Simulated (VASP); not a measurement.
# MgMnBr (P4/nmm) in VASP: single point with r2SCAN

Aim: the single point of MgMnBr with r2SCAN.

Everything below comes from runs of VASP 6.6.1. Logs are shortened: lines on timing, memory, paths and dates and some standing lists are left out, and cuts for length are marked.

## 1. The cell of the first run

Symmetry: P4/nmm, No. 129, tetragonal system. The conventional cell has a = 4.382 Å, b = 4.382 Å, c = 7.242 Å, α = 90.00°, β = 90.00°, γ = 90.00°. Mg (site symmetry 4mm) has 4 Mn at 2.50 Å and 5 Br at 3.06 to 3.17 Å within 3.3 Å. Mn (site symmetry -4m2) has 4 Mg at 2.50 Å and 4 Br at 2.88 Å and 4 Mn at 3.10 Å within 3.3 Å. Within 3.8 Å of Br (site symmetry 4mm) lie 4 Mn at 2.88 Å and 5 Mg at 3.06 to 3.17 Å.

## 2. Single point, r2SCAN

The input, POSCAR:

```
MgMnBr
1.0
    4.3815100000      0.0000000000      0.0000000000
    0.0000000000      4.3815100000      0.0000000000
    0.0000000000      0.0000000000      7.2417080000
Mg Mn Br
2 2 2
Direct
    0.0000000000      0.5000000000      0.1650000000
    0.5000000000      0.0000000000      0.8350000000
    0.0000000000      0.0000000000      0.0000000000
    0.5000000000      0.5000000000      0.0000000000
    0.0000000000      0.5000000000      0.7420000000
    0.5000000000      0.0000000000      0.2580000000
```

The input, INCAR.step1:

```
SYSTEM = MgMnBr
PREC = Accurate
ENCUT = 520
ISMEAR = -1
SIGMA = 0.1303
LREAL = .FALSE.
LASPH = .TRUE.
NELM = 80
NBANDS = 31
GGA = PE
ALGO = Normal
EDIFF = 1E-4
LWAVE = .TRUE.
LCHARG = .FALSE.
```

The input, INCAR.step2:

```
SYSTEM = MgMnBr
PREC = Accurate
ENCUT = 520
EDIFF = 1E-6
ISMEAR = -1
SIGMA = 0.1303
LREAL = .FALSE.
LASPH = .TRUE.
NELM = 80
ALGO = Normal
ISIF = 2
LWAVE = .FALSE.
LCHARG = .TRUE.
METAGGA = R2SCAN
LMIXTAU = .TRUE.
LELF = .TRUE.
LVHAR = .TRUE.
NBANDS = 31
ISTART = 1
```

The input, KPOINTS:

```
Automatic mesh
0
G
  8 8 5
  0 0 0
```

Potentials or basis: VASP PAW PBE potentials, release 64 (Mg, Mn_pv, Br).

Started as:

```bash
cat potpaw_PBE.64/Mg/POTCAR potpaw_PBE.64/Mn_pv/POTCAR potpaw_PBE.64/Br/POTCAR > POTCAR
cp INCAR.step1 INCAR
mpirun -np 1 vasp_std > vasp.out
cp INCAR.step2 INCAR
mpirun -np 1 vasp_std > vasp.out
```

OUTCAR:

```text
SYSTEM = MgMnBr
   PREC = Accurate
   ENCUT = 520
   EDIFF = 1E-6
   ISMEAR = -1
   LREAL = .FALSE.
   LASPH = .TRUE.
   NELM = 80
   ISIF = 2
   METAGGA = R2SCAN
   ISTART = 1

 ion  position               nearest neighbor table
   1  0.000  0.500  0.165-   3 2.50   4 2.50   3 2.50   4 2.50   5 3.06   6 3.17   6 3.17   6 3.17
                             6 3.17
   2  0.500  0.000  0.835-   3 2.50   4 2.50   4 2.50   3 2.50   6 3.06   5 3.17   5 3.17   5 3.17
                             5 3.17
   3  0.000  0.000  0.000-   1 2.50   2 2.50   1 2.50   2 2.50   5 2.88   5 2.88   6 2.88   6 2.88
                             4 3.10   4 3.10   4 3.10   4 3.10
   4  0.500  0.500  0.000-   1 2.50   2 2.50   2 2.50   1 2.50   5 2.88   6 2.88   6 2.88   5 2.88
                             3 3.10   3 3.10   3 3.10   3 3.10
   5  0.000  0.500  0.742-   3 2.88   4 2.88   3 2.88   4 2.88   1 3.06   2 3.17   2 3.17   2 3.17
                             2 3.17
   6  0.500  0.000  0.258-   3 2.88   4 2.88   4 2.88   3 2.88   2 3.06   1 3.17   1 3.17   1 3.17
                             1 3.17

  LATTYP: Found a simple tetragonal cell.
 ALAT       =     4.3815100000
 C/A-ratio  =     1.6527881940

  Lattice vectors:

 A1 = (   4.3815100000,   0.0000000000,   0.0000000000)
 A2 = (   0.0000000000,   4.3815100000,   0.0000000000)
 A3 = (   0.0000000000,   0.0000000000,   7.2417080000)

Analysis of symmetry for initial positions (statically):
=====================================================================
 Subroutine PRICEL returns:
 Original cell was already a primitive cell.

 Routine SETGRP: Setting up the symmetry group for a
 simple tetragonal supercell.

 Subroutine GETGRP returns: Found 16 space group operations
 (whereof  8 operations were pure point group operations)
 out of a pool of 16 trial point group operations.

The static configuration has the point symmetry D_2d.
 The point group associated with its full space group is D_4h.

Analysis of symmetry for dynamics (positions and initial velocities):
=====================================================================
 Subroutine PRICEL returns:
 Original cell was already a primitive cell.

 Routine SETGRP: Setting up the symmetry group for a
 simple tetragonal supercell.

 Subroutine GETGRP returns: Found 16 space group operations
 (whereof  8 operations were pure point group operations)
 out of a pool of 16 trial point group operations.

The dynamic configuration has the point symmetry D_2d.
 The point group associated with its full space group is D_4h.

 Subroutine INISYM returns: Found 16 space group operations
 (whereof  8 operations are pure point group operations),
 and found     1 'primitive' translations

----------------------------------------------------------------------------------------

                                     Primitive cell

  volume of cell :     139.0236

  direct lattice vectors                    reciprocal lattice vectors
     4.381510000  0.000000000  0.000000000     0.228231820  0.000000000  0.000000000
     0.000000000  4.381510000  0.000000000     0.000000000  0.228231820  0.000000000
     0.000000000  0.000000000  7.241708000     0.000000000  0.000000000  0.138088970

  length of vectors
     4.381510000  4.381510000  7.241708000     0.228231820  0.228231820  0.138088970

  position of ions in fractional coordinates (direct lattice)
     0.000000000  0.500000000  0.165000000
     0.500000000  0.000000000  0.835000000
     0.000000000  0.000000000  0.000000000
     0.500000000  0.500000000  0.000000000
     0.000000000  0.500000000  0.742000000
     0.500000000  0.000000000  0.258000000

  ion indices of the primitive-cell ions
   primitive index   ion index
                 1           1
                 2           2
                 3           3
                 4           4
                 5           5
                 6           6

----------------------------------------------------------------------------------------

 KPOINTS: Automatic mesh

Automatic generation of k-mesh.
 Grid dimensions read from file:
 generate k-points for:    8    8    5

 Generating k-lattice:

  Cartesian coordinates                     Fractional coordinates (reciprocal lattice)
     0.028528977  0.000000000  0.000000000     0.125000000  0.000000000  0.000000000
     0.000000000  0.028528977  0.000000000     0.000000000  0.125000000  0.000000000
     0.000000000  0.000000000  0.027617794     0.000000000  0.000000000  0.200000000

  Length of vectors
     0.028528977  0.028528977  0.027617794

  Shift w.r.t. Gamma in fractional coordinates (k-lattice)
     0.000000000  0.000000000  0.000000000

 Subroutine IBZKPT returns following result:
 ===========================================

 Found     45 irreducible k-points:

 Following reciprocal coordinates:
            Coordinates               Weight
  0.000000  0.000000  0.000000      1.000000
  0.125000  0.000000  0.000000      4.000000
  0.250000  0.000000  0.000000      4.000000
  0.375000  0.000000  0.000000      4.000000
  0.500000  0.000000  0.000000      2.000000
  0.125000  0.125000  0.000000      4.000000
[... 16 lines left out ...]
  0.375000  0.125000  0.200000     16.000000
  0.500000  0.125000  0.200000      8.000000
 [... further k-points ...]
   k-points           NKPTS =     45   k-points in BZ     NKDIM =     45   number of bands    NBANDS=     31
   number of dos      NEDOS =    301   number of ions     NIONS =      6
   total plane-waves  NPLWV =  69984
   dimension x,y,z NGX =    36 NGY =   36 NGZ =   54
   dimension x,y,z NGXF=    72 NGYF=   72 NGZF=  108
   ions per type =               2   2   2
   NGX,Y,Z   is equivalent  to a cutoff of  13.66, 13.66, 12.40 a.u.
   NGXF,Y,Z  is equivalent  to a cutoff of  27.32, 27.32, 24.79 a.u.
 SYSTEM =  MgMnBr
   PREC   = accura    normal or accurate (medium, high low for compatibility)
   ISTART =      1    job   : 0-new  1-cont  2-samecut
   ICHARG =      0    charge: 1-file 2-atom 10-const
   ISPIN  =      1    spin polarized calculation?
   LNONCOLLINEAR =      F non collinear calculations
   LSORBIT =      F    spin-orbit coupling
   LASPH  =      T    aspherical Exc in radial PAW
   ENCUT  =  520.0 eV  38.22 Ry    6.18 a.u.   8.15  8.15 13.46*2*pi/ulx,y,z
   NELM   =     80;   NELMIN=  2; NELMDL=  0     # of ELM steps
   EDIFF  = 0.1E-05   stopping-criterion for ELM
   LREAL  =      F    real-space projection
   EDIFFG = 0.1E-04   stopping-criterion for IOM
   NSW    =      0    number of steps for IOM
   IBRION =     -1    ionic relax: 0-MD 1-quasi-New 2-CG
   NFREE  =      0    steps in history (QN), initial steepest desc. (CG)
   ISIF   =      2    stress and relaxation
   ISYM   =      2    0-nonsym 1-usesym 2-fastsym
   POTIM  = 0.5000    time-step for ionic-motion
   TEBEG  =    0.0;   TEEND  =   0.0 temperature during run
   PSTRESS=    0.0 pullay stress
   NELECT =      44.0000    total number of electrons
   NUPDOWN=      -1.0000    fix difference up-down
   EMIN   =  10.00;   EMAX   =-10.00  energy-range for DOS
   EFERMI =   0.00;   METHOD = LEGACY
   ISMEAR =    -1;   SIGMA  =   0.13  broadening in eV -4-tet -1-fermi 0-gaus
   EFERMI_NEDOS =   21; number of points for ismear=-14 and -15
   IALGO  =     38    algorithm
   IMIX   =      4    mixing-type and parameters
     AMIX     =   0.40;   BMIX     =  1.00
     AMIX_MAG =   1.60;   BMIX_MAG =  1.00
  volume/ion in A,a.u.               =      23.17       156.36
  Fermi-wavevector in a.u.,A,eV,Ry     =   1.115654  2.108280 16.934951  1.244684
  Thomas-Fermi vector in A             =   2.252261
   LORBIT       =      0    0 simple, 1 ext, 2 COOP (PROOUT), +10 PAW based schemes
   METAGGA = R2SCAN    functional components
   LHFCALC =     F    Hartree Fock is set to
   AEXX    =    0.0000 exact exchange contribution
   IVDW    =     0    specifies the selected vdW correction
   LEPSILON=     F    determine dielectric tensor
   LRPA    =     F    only Hartree local field effects (RPA)
 non-spin polarized calculation
  energy-cutoff  :      520.00
  volume of cell :      139.02
 maximum number of plane-waves:      3776
 NGX is ok and might be reduce to    36
   NGX = 17   NGY = 17   NGZ = 27

 number of electron      44.0000011 magnetization

 Free energy of the ion-electron system (eV)
  ---------------------------------------------------
  ext. energy  EPLUGINS =         0.00000000
  ---------------------------------------------------
  free energy    TOTEN  =       -57.86130414 eV

  energy without entropy =      -57.20059510  energy(sigma->0) =      -57.53094962

 E-fermi :   3.6815     XC(G=0):  -9.3524

 val. band max:        3.6767120116   @ k =   0.2500   0.2500   0.4000
 cond. band min:       3.6839863372   @ k =   0.2500   0.2500   0.0000
 fundamental gap:      0.0072743256
 Fermi energy:         3.6815152392

 k-point     1 :       0.0000    0.0000    0.0000
  band No.  band energies     occupation
      1     -45.4320      2.00000
      2     -45.4237      2.00000
      3     -45.3804      2.00000
      4     -45.3804      2.00000
      5     -45.3392      2.00000
      6     -45.3392      2.00000
[... 23 lines left out ...]
     30       7.2855      0.00000
     31       7.5122      0.00000

 k-point     2 :       0.1250    0.0000    0.0000
  band No.  band energies     occupation
      1     -45.4316      2.00000
      2     -45.4240      2.00000
      3     -45.3790      2.00000
      4     -45.3789      2.00000
      5     -45.3409      2.00000
      6     -45.3408      2.00000
[... 23 lines left out ...]
     30       7.4747      0.00000
     31       7.6107      0.00000

 k-point     3 :       0.2500    0.0000    0.0000
  band No.  band energies     occupation
      1     -45.4307      2.00000
      2     -45.4248      2.00000
      3     -45.3748      2.00000
      4     -45.3744      2.00000
      5     -45.3456      2.00000
      6     -45.3452      2.00000
[... 703 lines left out ...]
     30       7.4448      0.00000
     31       7.8173      0.00000

 k-point    24 :       0.5000    0.1250    0.2000
  band No.  band energies     occupation
      1     -45.4276      2.00000
      2     -45.4276      2.00000
      3     -45.3697      2.00000
      4     -45.3697      2.00000
      5     -45.3507      2.00000
      6     -45.3507      2.00000
[... 23 lines left out ...]
     30       7.2053      0.00000
     31       8.3078      0.00000

 [... further k-points ...]
[... 5 lines left out ...]
  --------------------------------------------------------------------------------------
  -------------------------------------------------------------------------------------
  Total        0.5484195      0.5484195      1.7548385      0.0000000     -0.0000000      0.0000000
  in kB        6.3202587      6.3202587     20.2236299      0.0000000     -0.0000000      0.0000000
  external PRESSURE =      10.9547158 kB  Pullay stress =       0.0000000 kB

 VOLUME and BASIS-vectors are now :
 -----------------------------------------------------------------------------
  energy-cutoff  :      520.00
  volume of cell :      139.02
      direct lattice vectors                 reciprocal lattice vectors
     4.381510000  0.000000000  0.000000000     0.228231820  0.000000000  0.000000000
     0.000000000  4.381510000  0.000000000     0.000000000  0.228231820  0.000000000
     0.000000000  0.000000000  7.241708000     0.000000000  0.000000000  0.138088970

 POSITION                                       TOTAL-FORCE (eV/Angst)
 -----------------------------------------------------------------------------------
      0.00000      2.19075      1.19488        -0.000000     -0.000000      1.582228
      2.19075      0.00000      6.04683        -0.000000     -0.000000     -1.582228
      0.00000      0.00000      0.00000         0.000000     -0.000000      0.000000
      2.19075      2.19075      0.00000        -0.000000      0.000000      0.000000
      0.00000      2.19075      5.37335         0.000000     -0.000000      0.115511
      2.19075      0.00000      1.86836        -0.000000     -0.000000     -0.115511
 -----------------------------------------------------------------------------------
    total drift:                                0.000000      0.000000     -0.000000

  FREE ENERGIE OF THE ION-ELECTRON SYSTEM (eV)
  ---------------------------------------------------
  free  energy   TOTEN  =       -57.8613041402 eV

  energy  without entropy=      -57.2005950997  energy(sigma->0) =      -57.53094962
```

It took 16 min on 1 thread of Intel Xeon Platinum 8375C at 2.90GHz (Ice Lake), shared host; peak memory 0.4 GiB.

Results:

| Item | Value |
| --- | --- |
| Free energy | -57.8613 eV |
| Pressure | 1.1 GPa |
| Largest force | 1.582 eV/Å |
| Band gap on the k mesh | zero (bands 22 and 23 overlap by 0.25 eV) |

Forces in eV/Å, atoms in the order of the input:
```
Mg   0.000  0.000  1.582
Mg   0.000  0.000 -1.582
Mn   0.000  0.000  0.000
Mn   0.000  0.000  0.000
Br   0.000  0.000  0.116
Br   0.000  0.000 -0.116
```

Levels at points of the mesh, in eV from the Fermi level:
| k point | band 19 | band 20 | band 21 | band 22 | band 23 | band 24 | band 25 | band 26 |
| --- | --- | --- | --- | --- | --- | --- | --- | --- |
| (0.00, 0.00, 0.00) | -0.49 | -0.16 | -0.16 | -0.09 | -0.09 | 0.24 | 0.92 | 1.15 |
| (0.50, 0.00, 0.00) | -0.61 | -0.61 | -0.17 | -0.17 | 0.07 | 0.07 | 0.43 | 0.43 |
| (0.50, 0.50, 0.00) | -0.54 | -0.54 | 0.09 | 0.09 | 0.43 | 0.43 | 1.21 | 1.21 |

Caveat: the PAW data sets were made with another functional, which shifts forces and pressure a little; the run has no spin polarisation.
